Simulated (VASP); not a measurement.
A run of VASP 6.6.1 is set up as follows.

INCAR

```
PREC     = Accurate       # precision mode
ENCUT    = 520            # plane-wave cutoff, eV
EDIFF    = 1E-6           # SCF threshold, eV
ISMEAR   = 0              # smearing method
SIGMA    = 0.1            # smearing width, eV
LREAL    = F              # projectors in reciprocal space
LASPH    = T              # aspherical terms in the spheres
NELM     = 150            # most SCF steps
ALGO     = Normal         # electronic algorithm
ISIF     = 2              # what is computed and relaxed
LWAVE    = F              # write WAVECAR
LCHARG   = F              # write CHGCAR
ISPIN    = 2              # spin polarisation
MAGMOM   = 0 0.12         # initial moments
LORBIT   = 11             # projections on sites
LMAXMIX  = 4              # l up to which the mixer works
GGA      = PS             # functional
NBANDS   = 22             # bands
```

File KPOINTS:

```
regular mesh
0
Gamma
  20 20 20
```

The input POSCAR:

```
GaCo
1.0
    2.8815790854      0.0000000000      0.0000000000
    0.0000000000      2.8815790854      0.0000000000
    0.0000000000      0.0000000000      2.8815790854
Ga Co
1 1
Direct
    0.5000000000      0.5000000000      0.5000000000
    0.0000000000      0.0000000000      0.0000000000
```

Potentials or basis: VASP PAW PBE potentials, release 64 (Ga_d, Co).

Run with:

```console
$ cat potpaw_PBE.64/Ga_d/POTCAR potpaw_PBE.64/Co/POTCAR > POTCAR
$ mpirun -np 1 vasp_std > vasp.out
```

Q: What does it give for the band gap on the k mesh?

A: Zero (filled and empty bands overlap).

Q: Estimate the pressure.

A: -7.8 GPa.

Caveat: the cell stands under tension; the PAW data sets were made with another functional, which shifts forces and pressure a little.

Cost: the PBEsol single point behind this (2 atoms in its input) took 2.1 min of wall time on one MPI rank of AMD EPYC 9R45 (Zen 5). The host was shared, so the time is rough.
